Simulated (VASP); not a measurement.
# Dy3GaS2 (P-3m1) in VASP: further runs, part 2 of 2

VASP 6.6.1. Earlier steps stand in the parts before.

## (3) Single point, PBE

This run uses another cell than the first one, of 22.43 Å³/atom.

Input file INCAR:

```
SYSTEM = Dy3GaS2
PREC = Accurate ; ENCUT = 500
EDIFF = 1E-6 ; ISMEAR = 0
SIGMA = 0.1 ; LREAL = .False.
LASPH = .True. ; NELM = 200
ALGO = Normal ; ISIF = 2
LWAVE = .False. ; LCHARG = .False.
GGA = PE ; NBANDS = 35
GGA_COMPAT = .False. ; LMAXMIX = 6
```

Input file KPOINTS:

```
regular mesh
0
Gamma
  6 6 2
  0 0 0
```

Input file POSCAR:

```
Dy3GaS2
1.0
    3.8922036726      0.0000000000      0.0000000000
   -1.9461018363      3.3707472572      0.0000000000
    0.0000000000      0.0000000000     10.2566892704
Dy Ga S
3 1 2
Direct
    0.6666666667      0.3333333333      0.8150335438
    0.3333333333      0.6666666667      0.1849664562
    0.0000000000      0.0000000000      0.5000000000
    0.0000000000      0.0000000000      0.0000000000
    0.6666666667      0.3333333333      0.3437216389
    0.3333333333      0.6666666667      0.6562783611
```

Potentials or basis: VASP PAW PBE potentials, release 64 (Dy_3, Ga_d, S), 4f in core.

On the command line:

```bash
> cat potpaw_PBE.64/Dy_3/POTCAR potpaw_PBE.64/Ga_d/POTCAR potpaw_PBE.64/S/POTCAR > POTCAR
> mpirun -np 1 vasp_std > vasp.out
```

OUTCAR:

```text
SYSTEM = Dy3GaS2
   PREC = Accurate
   ENCUT = 500
   EDIFF = 1E-6
   ISMEAR = 0
   LREAL = .False.
   LASPH = .True.
   NELM = 200
   ISIF = 2
   GGA = PE

 ion  position               nearest neighbor table
   1  0.667  0.333  0.815-   6 2.78   6 2.78   6 2.78   4 2.94   4 2.94   4 2.94
   2  0.333  0.667  0.185-   5 2.78   5 2.78   5 2.78   4 2.94   4 2.94   4 2.94
   3  0.000  0.000  0.500-   5 2.76   6 2.76   5 2.76   6 2.76   5 2.76   6 2.76
   4  0.000  0.000  0.000-   1 2.94   2 2.94   1 2.94   2 2.94   1 2.94   2 2.94
   5  0.667  0.333  0.344-   3 2.76   3 2.76   3 2.76   2 2.78   2 2.78   2 2.78
   6  0.333  0.667  0.656-   3 2.76   3 2.76   3 2.76   1 2.78   1 2.78   1 2.78

  LATTYP: Found a hexagonal cell.
 ALAT       =     3.8922036726
 C/A-ratio  =     2.6351882206

  Lattice vectors:

 A1 = (   3.8922036726,   0.0000000000,   0.0000000000)
 A2 = (  -1.9461018363,   3.3707472572,   0.0000000000)
 A3 = (   0.0000000000,   0.0000000000,  10.2566892704)

Analysis of symmetry for initial positions (statically):
=====================================================================
 Subroutine PRICEL returns:
 Original cell was already a primitive cell.

 Routine SETGRP: Setting up the symmetry group for a
 hexagonal supercell.

 Subroutine GETGRP returns: Found 12 space group operations
 (whereof 12 operations were pure point group operations)
 out of a pool of 24 trial point group operations.

The static configuration has the point symmetry D_3d.

Analysis of symmetry for dynamics (positions and initial velocities):
=====================================================================
 Subroutine PRICEL returns:
 Original cell was already a primitive cell.

 Routine SETGRP: Setting up the symmetry group for a
 hexagonal supercell.

 Subroutine GETGRP returns: Found 12 space group operations
 (whereof 12 operations were pure point group operations)
 out of a pool of 24 trial point group operations.

[... 119 lines left out ...]
  Fermi-wavevector in a.u.,A,eV,Ry     =   1.192430  2.253366 19.345985  1.421890
  Thomas-Fermi vector in A             =   2.328469
   LORBIT       =      0    0 simple, 1 ext, 2 COOP (PROOUT), +10 PAW based schemes
   GGA     = PE    functional components
   LHFCALC =     F    Hartree Fock is set to
   AEXX    =    0.0000 exact exchange contribution
   IVDW    =     0    specifies the selected vdW correction
   LEPSILON=     F    determine dielectric tensor
   LRPA    =     F    only Hartree local field effects (RPA)
 non-spin polarized calculation
 Gauss-broadening in eV      SIGMA  =   0.10
  energy-cutoff  :      500.00
  volume of cell :      134.56
 maximum number of plane-waves:      3459
   NGX = 15   NGY = 15   NGZ = 37

 number of electron      52.0000015 magnetization

 Free energy of the ion-electron system (eV)
  ---------------------------------------------------
  ext. energy  EPLUGINS =         0.00000000
  ---------------------------------------------------
  free energy    TOTEN  =       -33.87403185 eV

  energy without entropy =      -33.86166225  energy(sigma->0) =      -33.86784705

 E-fermi :   5.4517     XC(G=0): -10.4876

 val. band max:        5.4468074476   @ k =   0.0000   0.0000   0.0000
 cond. band min:       5.5291756701   @ k =   0.3333   0.1667   0.0000
 fundamental gap:      0.0823682225
 Fermi energy:         5.4517408050

 k-point     1 :       0.0000    0.0000    0.0000
  band No.  band energies     occupation
      1     -18.9066      2.00000
      2     -18.6941      2.00000
      3     -18.6941      2.00000
      4     -18.2735      2.00000
      5     -18.1863      2.00000
      6     -18.0081      2.00000
[... 521 lines left out ...]
     34       9.0501      0.00000
     35       9.1130      0.00000

------------------------ aborting loop because EDIFF is reached ----------------------------------------

  FORCE on cell =-STRESS in cart. coord.  units (eV):
  Direction    XX          YY          ZZ          XY          YZ          ZX
  --------------------------------------------------------------------------------------
  -------------------------------------------------------------------------------------
  Total        0.0698015      0.0698015      0.1288235      0.0000000     -0.0000000     -0.0000000
  in kB        0.8310869      0.8310869      1.5338281      0.0000000     -0.0000000     -0.0000000
  external PRESSURE =       1.0653340 kB  Pullay stress =       0.0000000 kB

 VOLUME and BASIS-vectors are now :
 -----------------------------------------------------------------------------
  energy-cutoff  :      500.00
  volume of cell :      134.56
      direct lattice vectors                 reciprocal lattice vectors
     3.892203673  0.000000000  0.000000000     0.256923862  0.148335061  0.000000000
    -1.946101836  3.370747257  0.000000000     0.000000000  0.296670122  0.000000000
     0.000000000  0.000000000 10.256689270     0.000000000  0.000000000  0.097497348

 POSITION                                       TOTAL-FORCE (eV/Angst)
 -----------------------------------------------------------------------------------
      1.94610      1.12358      8.35955        -0.000000     -0.000000      0.033577
     -0.00000      2.24716      1.89714        -0.000000      0.000000     -0.033577
      0.00000      0.00000      5.12834        -0.000000      0.000000     -0.000000
      0.00000      0.00000      0.00000        -0.000000      0.000000     -0.000000
      1.94610      1.12358      3.52545         0.000000     -0.000000      0.033442
     -0.00000      2.24716      6.73124         0.000000      0.000000     -0.033442
 -----------------------------------------------------------------------------------
    total drift:                                0.000000     -0.000000      0.000000

  FREE ENERGIE OF THE ION-ELECTRON SYSTEM (eV)
  ---------------------------------------------------
  free  energy   TOTEN  =       -33.8740318539 eV

  energy  without entropy=      -33.8616622484  energy(sigma->0) =      -33.86784705
```

Run time: 47 s. Hardware: 1 thread of Intel Xeon Platinum 8488C (Sapphire Rapids), shared host; peak memory 0.27 GiB.

Results:

```yaml
Free_energy: -33.8740 eV
Pressure: 0.1 GPa
Largest_force: 0.034 eV/Å
Band_gap_on_the_k_mesh: zero (bands 26 and 27 overlap by 0.61 eV)
```

Forces in eV/Å, atoms in the order of the input:
```
Dy   0.000  0.000  0.034
Dy   0.000  0.000 -0.034
Dy   0.000  0.000  0.000
Ga   0.000  0.000  0.000
S    0.000  0.000  0.033
S    0.000  0.000 -0.033
```

Caveat: spin-orbit coupling is left out, which moves the levels of the heavy elements; the 4f electrons are frozen in the core, so they carry no moment and show no levels; the run has no spin polarisation.
